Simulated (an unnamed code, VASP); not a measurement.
**Two plane-wave programs on Fe**

```
Fe
1.0
    -1.37485    1.37485    1.37485
     1.37485   -1.37485    1.37485
     1.37485    1.37485   -1.37485
Fe
1
Direct
  0.00000 0.00000 0.00000
```

Alike in both runs: task electric field gradients; functional LDA; k mesh 22 × 22 × 22; occupations gaussian, width 0.05 eV; collinear spin.

|  | VASP | unnamed code |
| --- | --- | --- |
| version | VASP 6.6.1 | unnamed code |
| potentials or method | VASP PAW LDA potentials, release 64 (Fe_sv) | scalar-relativistic, plane waves, PAW |
| plane-wave cutoff (eV) | 510 | 420 |
| valence electrons in the cell | 16 | 16 |

VASP gave:

```
gap on the k mesh at the Fermi level (eV)                     : none
net moment per atom (μB)                                      : 1.93
size of the moment on the site where the two differ most (μB) : 1.90
```

Task: What did the unnamed code give for the same quantities?

Result: gap on the k mesh at the Fermi level (eV): none; net moment per atom (μB): 1.98; size of the moment on the site where the two differ most (μB): 1.98.

LDA's correlation is that of Perdew and Zunger in VASP and of Perdew and Wang (1992) in the unnamed code. Site moments also hang on the region over which each program counts them. A gap of «none» marks a metal or a gap that the smearing closes. The unnamed code's warnings: stability check not made.

How long it took:

|  | VASP | unnamed code |
| --- | --- | --- |
| wall time | not given | 7.1 s |
| run on | 1 core | 1 thread |
| processor | Intel Xeon Platinum 8375C (Ice Lake) | Intel Xeon Platinum 8259CL (Skylake/Cascade Lake) |
| launch command | `mpirun -np 1 vasp_std > vasp.out` | `dft run input.yaml --threads 1 --pin off --max-ram 2560MiB --backend cpu --events-out ev --progress --plain --runs-dir out` |

Each run was timed once on a host shared with other jobs, which can slow it. A time includes anything else that the run computed. The unnamed code was a development build. These times show the scale of the cost.
